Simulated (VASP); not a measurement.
The system is SnGeSe3.

```
Sn Ge Se
1.0
     6.02665    0.00000    0.00000
    -3.01333    5.21924    0.00000
     0.00000    0.00000    4.72757
Sn Ge Se
1 1 3
Direct
  0.00000 0.00000 0.00000
  0.00000 0.00000 0.50000
  0.50000 0.00000 0.00000
  0.00000 0.50000 0.00000
  0.50000 0.50000 0.00000
```

The cell was generated, and may not be a known phase.

- Program: VASP 6.6.1
- Task: relaxation of cell and atoms
- Functional: PBE
- Potentials or basis: VASP PAW PBE potentials, release 64 (Sn_d, Ge_d, Se)
- Cutoff: 500 eV
- k mesh: 3 × 3 × 3
- Occupations: gaussian, width 0.15 eV
- Spin: no spin polarisation

At the start: pressure 2.4 GPa; volume 29.74 Å³/atom.

Question: Where does the relaxation end?

Answer: Over 5 steps the energy falls by 129.5 meV/atom and the volume is 31.81 Å³/atom (+6.9 %); space group P6/mmm (No. 191, to 0.1 Å) before and after.

Step by step:
```csv
step,energy change (eV),largest force (eV/Å),pressure (GPa),volume (Å³)
1,0.0000,0.0000,2.40,148.70
2,-0.6364,0.0000,0.62,157.39
3,-0.6440,0.0000,0.57,156.38
4,-0.6440,0.0000,0.57,156.52
5,-0.6476,0.0000,-0.10,159.04
```

Final structure:
```
CELL_PARAMETERS angstrom
5.90898 0.00000 0.00000
-2.95449 5.11733 0.00000
0.00000 0.00000 5.25948
ATOMIC_POSITIONS crystal
Sn 0.00000 0.00000 0.00000
Ge 0.00000 0.00000 0.50000
Se 0.50000 0.00000 0.00000
Se 0.00000 0.50000 0.00000
Se 0.50000 0.50000 0.00000
```

Caveat: the k points lie up to 0.41 Å⁻¹ apart in the final cell, too coarse for converged energies and pressures of a metal.

Run time: the PBE cell relaxation behind this (5 atoms in its input) took 1.7 min of wall time on one MPI rank of Intel Xeon 8481C. Launch command: `mpirun -np 1 vasp_std > vasp.out`. The host was shared with other jobs.
